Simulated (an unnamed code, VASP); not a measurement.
**Two plane-wave programs on NiO2**

The input INCAR:

```
PREC = Accurate ; ENCUT = 600
EDIFF = 1E-6 ; ISMEAR = 0
SIGMA = 0.05 ; LREAL = F
LASPH = T ; NELM = 120
ALGO = Normal ; ISIF = 2
LWAVE = F ; LCHARG = F
GGA = PS ; NBANDS = 56
GGA_COMPAT = F
```

The input KPOINTS:

```
Automatic mesh
0
Gamma
  6 6 6
```

The input POSCAR:

```
NiO2
1.0
   -5.5690515100      0.0000000000      0.0000000000
   -2.7845257550      4.8229400826      0.0000000000
   -2.7845257550      0.0000000000     -4.8789139732
Ni O
4 8
Direct
    0.7551240912      0.0000000000      0.4897518177
    0.7500000000      0.5000000000      0.5000000000
    0.2500000000      0.0000000000      0.5000000000
    0.2500000000      0.5000000000      0.5000000000
    0.5122706756      0.1666666667      0.3087919821
    0.5122706756      0.6666666667      0.3087919821
    0.0122706756      0.1666666667      0.3087919821
    0.0122706756      0.6666666667      0.3087919821
    0.4877293244      0.3333333333      0.6912080179
    0.4877293244      0.8333333333      0.6912080179
    0.9877293244      0.3333333333      0.6912080179
    0.9877293244      0.8333333333      0.6912080179
```

Input for the unnamed code:

```yaml
crystal:
  lattice:
    - [-5.56905151, 0.0, 0.0]
    - [-2.784525755, 4.8229400826, 0.0]
    - [-2.784525755, 0.0, -4.8789139732]
  atoms:
    - { symbol: Ni, position: [0.7551240912, 0.0, 0.4897518177] }
    - { symbol: Ni, position: [0.75, 0.5, 0.5] }
    - { symbol: Ni, position: [0.25, 0.0, 0.5] }
    - { symbol: Ni, position: [0.25, 0.5, 0.5] }
    - { symbol: O, position: [0.5122706756, 0.1666666667, 0.3087919821] }
    - { symbol: O, position: [0.5122706756, 0.6666666667, 0.3087919821] }
    - { symbol: O, position: [0.0122706756, 0.1666666667, 0.3087919821] }
    - { symbol: O, position: [0.0122706756, 0.6666666667, 0.3087919821] }
    - { symbol: O, position: [0.4877293244, 0.3333333333, 0.6912080179] }
    - { symbol: O, position: [0.4877293244, 0.8333333333, 0.6912080179] }
    - { symbol: O, position: [0.9877293244, 0.3333333333, 0.6912080179] }
    - { symbol: O, position: [0.9877293244, 0.8333333333, 0.6912080179] }
basis:
  ecutwfc: 420
kpoints:
  mp_grid: { grid: [6, 6, 6] }
hamiltonian:
  xc: pbesol
scf:
  occupations: { method: gaussian, width: 0.05 }
output:
  forces: true
  stress: true
  eigenvalues: true
```

Alike in both runs: task single point; functional PBEsol; k mesh 6 × 6 × 6; occupations gaussian, width 0.05 eV; no spin polarisation.

|  | VASP | unnamed code |
| --- | --- | --- |
| version | VASP 6.6.1 | unnamed code |
| potentials or method | VASP PAW PBE potentials, release 64 (Ni, O) | scalar-relativistic, plane waves, PAW |
| plane-wave cutoff (eV) | 600 | 420 |
| valence electrons in the cell | 88 | 120 |

|  | VASP | unnamed code | unnamed code less VASP |
| --- | --- | --- | --- |
| gap on the k mesh at the Fermi level (eV) | 1.00 | 1.03 | +0.023 |
| least direct gap on the mesh (eV) | 1.19 | 1.21 | +0.022 |
| pressure (GPa) | 0.6 | 0.1 | -0.48 |
| traceless stress, the component that is largest in VASP (GPa) | -0.33 | -0.05 | +0.279 |
| rms of the force components (eV/Å) | 0.287 | 0.284 | -0.0029 |

VASP's potentials were made for PBE, not for PBEsol. Atom by atom the forces differ by 0.029 eV/Å (rms over components). With one functional, cell and mesh, what is left measures potentials, basis and numerics. VASP's potentials hold 88 valence electrons a cell and the unnamed code's 120, so a difference there can come from the potentials and not from the codes.

Run times:

- unnamed code: 38 s of wall time on 1 thread of an Intel Xeon 6975P-C (Granite Rapids), started by `dft run input.yaml --threads 1 --pin off --max-ram 2560MiB --backend cpu --events-out ev --progress --plain --runs-dir out`.

Each time is that of a single run on a shared host, so it is rough. A run may also have computed things that aren't shown. The unnamed code was a development build. These times show the scale of the cost.
